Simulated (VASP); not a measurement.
# Al32H (a cell with a defect) in VASP: further runs

The runs below take Al32H (a cell with a defect) through single point, with PBE.

Everything below comes from runs of VASP 6.6.1. Logs are shortened: lines on timing, memory, paths and dates and some standing lists are left out, and cuts for length are marked.

## 1. The cell of the first run

The cell holds a defect, 33 atoms: a = 8.100 Å, b = 8.100 Å, c = 8.100 Å, α = 90.00°, β = 90.00°, γ = 90.00°.

## 2. Single point, PBE

Input file INCAR:

```
SYSTEM = Al32H
  ALGO = Normal
  EDIFF = 1E-6
  ENCUT = 400
  GGA = PE
  GGA_COMPAT = .FALSE.
  ISIF = 2
  ISMEAR = -1
  LASPH = .TRUE.
  LCHARG = .TRUE.
  LELF = .TRUE.
  LREAL = Auto
  LVHAR = .TRUE.
  LWAVE = .FALSE.
  NBANDS = 70
  NELM = 120
  PREC = Accurate
  SIGMA = 0.1
```

Input file KPOINTS:

```
k-points
0
G
  3 3 3
  0 0 0
```

Input file POSCAR:

```
Al32H
1.0
    8.1000000000      0.0000000000      0.0000000000
    0.0000000000      8.1000000000      0.0000000000
    0.0000000000      0.0000000000      8.1000000000
Al H
32 1
Direct
    0.5005228395     -0.0027234568      0.0013288889
    0.7461432099      0.2513028395      0.0037961728
    0.7486297531     -0.0027187654      0.2494588889
    0.0046048148     -0.0076465432      0.0155722222
    0.2502082716      0.2470125926     -0.0000023457
    0.4988802469      0.4982445679      0.0009664198
    0.7500341975      0.7468088889     -0.0000787654
    0.2520267901     -0.0021050617      0.2535493827
    0.4989913580      0.2481262963      0.2509619753
    0.7489828395      0.4982388889      0.2510755556
    0.4964269136     -0.0021082716      0.4979486420
    0.7499559259      0.2470022222      0.4997723457
    0.7344712346     -0.0076527160      0.7453703704
    0.0001085185      0.4968650617      0.0013787654
    0.2495491358      0.7478279012      0.0019729630
    0.0000156790      0.2488286420      0.2496553086
    0.2504806173      0.4974987654      0.2501807407
    0.4997988889      0.7470041975      0.2501433333
   -0.0009120988     -0.0018253086      0.4989132099
    0.2495241975      0.2493069136      0.5004283951
    0.4997592593      0.4974908642      0.4994607407
    0.7479632099      0.7478125926      0.5003944444
    0.2510702469     -0.0018255556      0.7508766667
    0.5003059259      0.2488211111      0.7499283951
    0.7485704938      0.4968779012      0.7498424691
   -0.0006458025      0.7450174074      0.2536023457
   -0.0007930864      0.5007250617      0.4980781481
    0.2498737037      0.7471981481      0.5000796296
    0.0047137037      0.2624262963      0.7452161728
    0.2518748148      0.5007149383      0.7507479012
    0.4963583951      0.7450202469      0.7505925926
   -0.0009723457      0.7463524691      0.7509343210
    0.9394062963      0.0576101235     -0.1894327160
```

Potentials or basis: VASP PAW PBE potentials, release 64 (Al, H).

Started as:

```sh
$ cat potpaw_PBE.64/Al/POTCAR potpaw_PBE.64/H/POTCAR > POTCAR
$ mpirun -np 1 vasp_std > vasp.out
```

OUTCAR:

```text
SYSTEM = Al32H
   EDIFF = 1E-6
   ENCUT = 400
   GGA = PE
   ISIF = 2
   ISMEAR = -1
   LASPH = .TRUE.
   LREAL = Auto
   NELM = 120
   PREC = Accurate

 ion  position               nearest neighbor table
   1  0.501  0.997  0.001-  13 2.81   3 2.84  18 2.86   2 2.86  23 2.86   7 2.86   5 2.86  15 2.87
                             9 2.87   8 2.87  24 2.88  31 2.88
   2  0.746  0.251  0.004-   6 2.83  10 2.83   9 2.83  14 2.86  25 2.86   1 2.86   3 2.86  24 2.86
                            16 2.86  29 2.96  13 2.96   4 2.97
   3  0.749  0.997  0.249-   4 2.81   1 2.84  18 2.86   2 2.86  19 2.86   7 2.86  12 2.86  22 2.87
                             9 2.87  11 2.87  16 2.88  26 2.88
   4  0.005  0.992  0.016-  33 1.82  26 2.78   8 2.78  15 2.81   3 2.81  16 2.81   7 2.87   5 2.87
                            32 2.93  23 2.93   2 2.97  13 3.09  29 3.10
   5  0.250  0.247  1.000-  23 2.85   9 2.86  16 2.86   6 2.86  14 2.86   1 2.86  24 2.86  17 2.87
                             4 2.87  29 2.87   8 2.88  30 2.88
   6  0.499  0.498  0.001-   2 2.83  31 2.85  30 2.85  17 2.85  18 2.85  15 2.86   7 2.86   5 2.86
                             9 2.86  10 2.86  24 2.87  25 2.87
   7  0.750  0.747  1.000-  32 2.85   6 2.86  10 2.86   1 2.86  25 2.86   3 2.86  14 2.86  18 2.87
                            13 2.87   4 2.87  26 2.88  31 2.88
   8  0.252  0.998  0.254-   4 2.78  11 2.80   9 2.85  28 2.85  20 2.85  19 2.85  18 2.86   1 2.87
                            15 2.87   5 2.88  16 2.88  26 2.90
   9  0.499  0.248  0.251-   2 2.83   8 2.85  11 2.85  21 2.85  17 2.85  20 2.86   5 2.86  12 2.86
[... 32 lines left out ...]
                            22 2.87   6 2.87  27 2.88  14 2.88
  26  0.999  0.745  0.254-   4 2.78  27 2.80  28 2.85  10 2.85  22 2.85  19 2.86  17 2.86  14 2.87
                            15 2.87   3 2.88   7 2.88   8 2.90
  27  0.999  0.501  0.498-  29 2.78  26 2.80  28 2.85  10 2.85  22 2.85  32 2.86  17 2.86  16 2.87
                            20 2.87  25 2.88  12 2.88  30 2.89
  28  0.250  0.747  0.500-  26 2.85  31 2.85  27 2.85  30 2.85   8 2.85  11 2.85  21 2.86  17 2.86
                            18 2.86  32 2.87  19 2.87  23 2.87
  29  0.005  0.262  0.745-  33 1.82  27 2.78  30 2.78  20 2.81  25 2.81  14 2.81  12 2.87   5 2.87
                            19 2.93  23 2.93   2 2.96  13 3.09   4 3.10
  30  0.252  0.501  0.751-  29 2.78  31 2.80  28 2.85   6 2.85  15 2.85  32 2.86  21 2.86  24 2.87
                            20 2.87  14 2.88   5 2.88  27 2.89
  31  0.496  0.745  0.751-  13 2.78  30 2.80  28 2.85   6 2.85  15 2.85  23 2.86  21 2.86  25 2.87
                            22 2.87   1 2.88   7 2.88  11 2.90
  32  0.999  0.746  0.751-   7 2.85  27 2.86  30 2.86  25 2.86  14 2.86  15 2.87  22 2.87  28 2.87
                            19 2.89  23 2.89  13 2.93   4 2.93
  33  0.939  0.058  0.811-  29 1.82  13 1.82   4 1.82

  LATTYP: Found a simple cubic cell.
 ALAT       =     8.1000000000

  Lattice vectors:

 A1 = (   8.1000000000,   0.0000000000,   0.0000000000)
 A2 = (   0.0000000000,   8.1000000000,   0.0000000000)
 A3 = (   0.0000000000,   0.0000000000,   8.1000000000)

Analysis of symmetry for initial positions (statically):
=====================================================================
 Subroutine PRICEL returns:
 Original cell was already a primitive cell.

 Routine SETGRP: Setting up the symmetry group for a
 simple cubic supercell.

 Subroutine GETGRP returns: Found  1 space group operations
 (whereof  1 operations were pure point group operations)
 out of a pool of 48 trial point group operations.

The static configuration has the point symmetry C_1 .

Analysis of symmetry for dynamics (positions and initial velocities):
=====================================================================
 Subroutine PRICEL returns:
 Original cell was already a primitive cell.

 Routine SETGRP: Setting up the symmetry group for a
 simple cubic supercell.

 Subroutine GETGRP returns: Found  1 space group operations
 (whereof  1 operations were pure point group operations)
 out of a pool of 48 trial point group operations.

The dynamic configuration has the point symmetry C_1 .

 Subroutine INISYM returns: Found  1 space group operations
 (whereof  1 operations are pure point group operations),
 and found     1 'primitive' translations

----------------------------------------------------------------------------------------

                                     Primitive cell

  volume of cell :     531.4410

  direct lattice vectors                    reciprocal lattice vectors
     8.100000000  0.000000000  0.000000000     0.123456790  0.000000000  0.000000000
     0.000000000  8.100000000  0.000000000     0.000000000  0.123456790  0.000000000
     0.000000000  0.000000000  8.100000000     0.000000000  0.000000000  0.123456790

  length of vectors
     8.100000000  8.100000000  8.100000000     0.123456790  0.123456790  0.123456790

  position of ions in fractional coordinates (direct lattice)
     0.500522840  0.997276543  0.001328889
     0.746143210  0.251302839  0.003796173
     0.748629753  0.997281235  0.249458889
     0.004604815  0.992353457  0.015572222
     0.250208272  0.247012593  0.999997654
     0.498880247  0.498244568  0.000966420
[... 25 lines left out ...]
     0.999027654  0.746352469  0.750934321
     0.939406296  0.057610123  0.810567284

  ion indices of the primitive-cell ions
   primitive index   ion index
                 1           1
                 2           2
                 3           3
                 4           4
                 5           5
                 6           6
[... 25 lines left out ...]
                32          32
                33          33

----------------------------------------------------------------------------------------

 KPOINTS: k-points

Automatic generation of k-mesh.
 Grid dimensions read from file:
 generate k-points for:    3    3    3

 Generating k-lattice:

  Cartesian coordinates                     Fractional coordinates (reciprocal lattice)
     0.041152263  0.000000000  0.000000000     0.333333333  0.000000000  0.000000000
     0.000000000  0.041152263  0.000000000     0.000000000  0.333333333  0.000000000
     0.000000000  0.000000000  0.041152263     0.000000000  0.000000000  0.333333333

  Length of vectors
     0.041152263  0.041152263  0.041152263

  Shift w.r.t. Gamma in fractional coordinates (k-lattice)
     0.000000000  0.000000000  0.000000000

 Subroutine IBZKPT returns following result:
 ===========================================

 Found     14 irreducible k-points:

 Following reciprocal coordinates:
            Coordinates               Weight
  0.000000  0.000000  0.000000      1.000000
  0.333333  0.000000  0.000000      2.000000
  0.000000  0.333333  0.000000      2.000000
  0.000000  0.000000  0.333333      2.000000
  0.333333  0.333333  0.000000      2.000000
  0.000000  0.333333  0.333333      2.000000
  0.333333  0.000000  0.333333      2.000000
 -0.333333  0.333333  0.000000      2.000000
 -0.333333  0.000000  0.333333      2.000000
  0.000000 -0.333333  0.333333      2.000000
  0.333333  0.333333  0.333333      2.000000
 -0.333333  0.333333  0.333333      2.000000
 -0.333333 -0.333333  0.333333      2.000000
  0.333333 -0.333333  0.333333      2.000000
   k-points           NKPTS =     14   k-points in BZ     NKDIM =     14   number of bands    NBANDS=     70
   number of dos      NEDOS =    301   number of ions     NIONS =     33
   total plane-waves  NPLWV = 157464
   dimension x,y,z NGX =    54 NGY =   54 NGZ =   54
   dimension x,y,z NGXF=   108 NGYF=  108 NGZF=  108
   ions per type =              32   1
   NGX,Y,Z   is equivalent  to a cutoff of  11.08, 11.08, 11.08 a.u.
   NGXF,Y,Z  is equivalent  to a cutoff of  22.17, 22.17, 22.17 a.u.
 SYSTEM =  Al32H
   PREC   = accura    normal or accurate (medium, high low for compatibility)
   ISTART =      0    job   : 0-new  1-cont  2-samecut
   ICHARG =      2    charge: 1-file 2-atom 10-const
   ISPIN  =      1    spin polarized calculation?
   LNONCOLLINEAR =      F non collinear calculations
   LSORBIT =      F    spin-orbit coupling
   LASPH  =      T    aspherical Exc in radial PAW
   ENCUT  =  400.0 eV  29.40 Ry    5.42 a.u.  13.21 13.21 13.21*2*pi/ulx,y,z
   NELM   =    120;   NELMIN=  2; NELMDL= -5     # of ELM steps
   EDIFF  = 0.1E-05   stopping-criterion for ELM
   LREAL  =      T    real-space projection
   EDIFFG = 0.1E-04   stopping-criterion for IOM
   NSW    =      0    number of steps for IOM
   IBRION =     -1    ionic relax: 0-MD 1-quasi-New 2-CG
   NFREE  =      0    steps in history (QN), initial steepest desc. (CG)
   ISIF   =      2    stress and relaxation
   ISYM   =      2    0-nonsym 1-usesym 2-fastsym
   POTIM  = 0.5000    time-step for ionic-motion
   TEBEG  =    0.0;   TEEND  =   0.0 temperature during run
   PSTRESS=    0.0 pullay stress
   NELECT =      97.0000    total number of electrons
   NUPDOWN=      -1.0000    fix difference up-down
   EMIN   =  10.00;   EMAX   =-10.00  energy-range for DOS
   EFERMI =   0.00;   METHOD = LEGACY
   ISMEAR =    -1;   SIGMA  =   0.10  broadening in eV -4-tet -1-fermi 0-gaus
   EFERMI_NEDOS =   21; number of points for ismear=-14 and -15
   IALGO  =     38    algorithm
   IMIX   =      4    mixing-type and parameters
     AMIX     =   0.40;   BMIX     =  1.00
     AMIX_MAG =   1.60;   BMIX_MAG =  1.00
  volume/ion in A,a.u.               =      16.10       108.68
  Fermi-wavevector in a.u.,A,eV,Ry     =   0.928639  1.754874 11.733269  0.862371
  Thomas-Fermi vector in A             =   2.054837
   LORBIT       =      0    0 simple, 1 ext, 2 COOP (PROOUT), +10 PAW based schemes
   GGA     = PE    functional components
   LHFCALC =     F    Hartree Fock is set to
   AEXX    =    0.0000 exact exchange contribution
   IVDW    =     0    specifies the selected vdW correction
   LEPSILON=     F    determine dielectric tensor
   LRPA    =     F    only Hartree local field effects (RPA)
 non-spin polarized calculation
  energy-cutoff  :      400.00
  volume of cell :      531.44
 maximum number of plane-waves:      9771
 NGX is ok and might be reduce to    54

 number of electron      97.0000002 magnetization

 Free energy of the ion-electron system (eV)
  ---------------------------------------------------
  ext. energy  EPLUGINS =         0.00000000
  ---------------------------------------------------
  free energy    TOTEN  =      -123.30510215 eV

  energy without entropy =     -123.00040655  energy(sigma->0) =     -123.15275435

 E-fermi :   7.8745     XC(G=0): -10.1939

 val. band max:        7.8743010777   @ k =   0.0000   0.3333   0.0000
 cond. band min:       7.9871447506   @ k =   0.3333   0.0000   0.0000
 fundamental gap:      0.1128436729
 Fermi energy:         7.8745299578

 k-point     1 :       0.0000    0.0000    0.0000
  band No.  band energies     occupation
      1      -3.2586      2.00000
      2      -1.5387      2.00000
      3      -0.9501      2.00000
      4      -0.9499      2.00000
      5      -0.9046      2.00000
      6      -0.9042      2.00000
[... 871 lines left out ...]
     59       9.7463      0.00000
     60       9.7580      0.00000
 [bands above 60 left out]

------------------------ aborting loop because EDIFF is reached ----------------------------------------

  FORCE on cell =-STRESS in cart. coord.  units (eV):
  Direction    XX          YY          ZZ          XY          YZ          ZX
  --------------------------------------------------------------------------------------
  -------------------------------------------------------------------------------------
  Total        0.9806487      0.9820906      0.9773024      0.4596563     -0.4596114      0.4570128
  in kB        2.9564394      2.9607864      2.9463510      1.3857624     -1.3856271      1.3777928
  external PRESSURE =       2.9545256 kB  Pullay stress =       0.0000000 kB

 VOLUME and BASIS-vectors are now :
 -----------------------------------------------------------------------------
  energy-cutoff  :      400.00
  volume of cell :      531.44
      direct lattice vectors                 reciprocal lattice vectors
     8.100000000  0.000000000  0.000000000     0.123456790  0.000000000  0.000000000
     0.000000000  8.100000000  0.000000000     0.000000000  0.123456790  0.000000000
     0.000000000  0.000000000  8.100000000     0.000000000  0.000000000  0.123456790

 POSITION                                       TOTAL-FORCE (eV/Angst)
 -----------------------------------------------------------------------------------
      4.05423      8.07794      0.01076        -0.004392     -0.001192      0.001746
      6.04376      2.03555      0.03075         0.000597     -0.003238     -0.001091
      6.06390      8.07798      2.02062        -0.002326     -0.000841      0.003653
      0.03730      8.03806      0.12613         0.005317      0.001502      0.003847
      2.02669      2.00080      8.09998         0.000948      0.001065     -0.001778
      4.04093      4.03578      0.00783         0.001328      0.000159      0.001662
[... 25 lines left out ...]
      8.09212      6.04545      6.08257         0.000311     -0.002348     -0.000212
      7.60919      0.46664      6.56560         0.001667     -0.003280      0.000439
 -----------------------------------------------------------------------------------
    total drift:                                0.000066     -0.006722      0.000143

  FREE ENERGIE OF THE ION-ELECTRON SYSTEM (eV)
  ---------------------------------------------------
  free  energy   TOTEN  =      -123.3051021463 eV

  energy  without entropy=     -123.0004065520  energy(sigma->0) =     -123.15275435
```

It took 17 min on 1 thread of Oxide Virtual Turin-like, shared host; peak memory 0.45 GiB.

Results:

```
Free energy            : -123.3051 eV
Pressure               : 0.3 GPa
Largest force          : 0.011 eV/Å
Band gap on the k mesh : zero (an odd number of electrons rules out a gap without spin polarisation)
```

Forces in eV/Å, atoms in the order of the input:
```
Al  -0.004 -0.001  0.002
Al   0.001 -0.003 -0.001
Al  -0.002 -0.001  0.004
Al   0.005  0.002  0.004
Al   0.001  0.001 -0.002
Al   0.001  0.000  0.002
Al   0.000 -0.001  0.001
Al  -0.002  0.000  0.000
Al   0.000  0.003  0.001
Al  -0.002  0.000 -0.001
Al   0.001  0.000  0.002
Al   0.002  0.002 -0.002
Al  -0.006  0.001 -0.007
Al  -0.002  0.000  0.000
Al   0.001 -0.003 -0.001
Al   0.000 -0.003 -0.001
Al  -0.001  0.001  0.001
Al  -0.001 -0.005  0.001
Al  -0.001  0.000  0.002
Al   0.001 -0.002 -0.002
Al  -0.001  0.000  0.001
Al   0.002 -0.002 -0.001
Al  -0.002  0.001  0.001
Al   0.001 -0.003  0.000
Al  -0.001  0.000  0.001
Al   0.000  0.005 -0.002
Al   0.002  0.000  0.000
Al   0.002  0.000 -0.001
Al   0.002  0.011 -0.001
Al   0.001  0.000 -0.002
Al   0.003  0.004  0.001
Al   0.000 -0.002  0.000
H    0.002 -0.003  0.000
```

Levels at points of the mesh, in eV from the Fermi level:
| k point | band 45 | band 46 | band 47 | band 48 | band 49 | band 50 | band 51 | band 52 |
| --- | --- | --- | --- | --- | --- | --- | --- | --- |
| (0.00, 0.00, 0.00) | -0.73 | -0.12 | 0.18 | 0.18 | 0.24 | 0.28 | 0.28 | 0.89 |

## 3. Single point, PBE

Input file INCAR:

```
SYSTEM = Al32H
PREC = Accurate
ENCUT = 400
EDIFF = 1E-6
ISMEAR = -1
SIGMA = 0.1
LREAL = Auto
LASPH = .True.
NELM = 120
ALGO = Normal
ISIF = 2
LWAVE = .False.
LCHARG = .False.
GGA = PE
NBANDS = 70
GGA_COMPAT = .False.
```

Input file KPOINTS:

```
regular mesh
0
Gamma
  3 3 3
  0 0 0
```

Input file POSCAR:

```
Al32H
1.0
    8.1000000000      0.0000000000      0.0000000000
    0.0000000000      8.1000000000      0.0000000000
    0.0000000000      0.0000000000      8.1000000000
Al H
32 1
Direct
    0.4999833333     -0.0018243210      0.0012920988
    0.7485624691      0.2499975309      0.0013662963
    0.7486350617     -0.0018223457      0.2499666667
    0.0012493827     -0.0028169136      0.0106414815
    0.2498898765      0.2481470370     -0.0001946914
    0.4995718519      0.4988255556      0.0008017284
    0.7502113580      0.7484288889     -0.0002759259
    0.2516793827     -0.0013730864      0.2515387654
    0.4996307407      0.2491850617      0.2503059259
    0.7491340741      0.4988243210      0.2503638272
    0.4984103704     -0.0013748148      0.4982756790
    0.7501319753      0.2481459259      0.5000597531
    0.7393722222     -0.0028201235      0.7486880247
    0.0003324691      0.4985400000      0.0013358025
    0.2491767901      0.7493416049      0.0006283951
    0.0002588889      0.2500118519      0.2501091358
    0.2509343210      0.4984958025      0.2499876543
    0.4999650617      0.7476591358      0.2499674074
   -0.0000665432     -0.0014209877      0.4966517284
    0.2491532099      0.2491630864      0.5007902469
    0.4999440741      0.4984938272      0.4989948148
    0.7493043210      0.7493351852      0.5007625926
    0.2532901235     -0.0014202469      0.7500104938
    0.4998348148      0.2500013580      0.7496762963
    0.7485959259      0.4985450617      0.7496053086
   -0.0001918519      0.7466616049      0.2515628395
   -0.0002806173      0.5000023457      0.4984161728
    0.2498459259      0.7484728395      0.5000985185
    0.0012246914      0.2587627160      0.7487079012
    0.2515266667      0.4999985185      0.7502220988
    0.4983837037      0.7466698765      0.7501303704
   -0.0001472840      0.7453327160      0.7500898765
    0.9697816049      0.0281149383     -0.2197169136
```

Potentials or basis: VASP PAW PBE potentials, release 64 (Al, H).

Started as:

```sh
$ cat potpaw_PBE.64/Al/POTCAR potpaw_PBE.64/H/POTCAR > POTCAR
$ mpirun -np 1 vasp_std > vasp.out
```

It took 14 min on 1 thread of Oxide Virtual Turin-like, shared host; peak memory 0.46 GiB.

Results (log left out):

```yaml
Free_energy: -123.3374 eV
Pressure: 0.1 GPa
Largest_force: 0.094 eV/Å
Band_gap_on_the_k_mesh: zero (an odd number of electrons rules out a gap without spin polarisation)
```

Forces in eV/Å, atoms in the order of the input:
```
Al  -0.005  0.002  0.005
Al   0.002 -0.004 -0.002
Al  -0.005  0.002  0.005
Al  -0.008  0.010 -0.004
Al  -0.002  0.002  0.001
Al   0.000  0.001  0.002
Al  -0.002  0.002  0.003
Al  -0.002  0.002 -0.001
Al  -0.001  0.004  0.001
Al  -0.003  0.000  0.000
Al   0.001  0.002  0.003
Al  -0.001  0.002  0.002
Al   0.003  0.010  0.008
Al  -0.003  0.004  0.004
Al  -0.003  0.001 -0.002
Al  -0.001  0.002  0.004
Al  -0.001  0.002  0.002
Al  -0.002 -0.002  0.002
Al  -0.002  0.001  0.000
Al  -0.002 -0.002  0.001
Al  -0.002  0.002  0.002
Al   0.001  0.001  0.002
Al   0.001  0.001  0.002
Al  -0.004  0.002  0.001
Al  -0.004  0.005  0.002
Al   0.000  0.003 -0.003
Al   0.000 -0.002  0.001
Al  -0.002  0.002  0.002
Al  -0.009 -0.001  0.009
Al   0.001 -0.002  0.000
Al   0.002  0.003  0.001
Al  -0.001 -0.003  0.001
H    0.054 -0.052 -0.055
```

Levels at points of the mesh, in eV from the Fermi level:
```tsv
k point	band 46	band 47	band 48	band 49	band 50	band 51
(0.00, 0.00, 0.00)	-0.45	0.20	0.20	0.26	0.27	0.27
```

The gap in the log of VASP goes by the Fermi energy; the results here count the filled bands.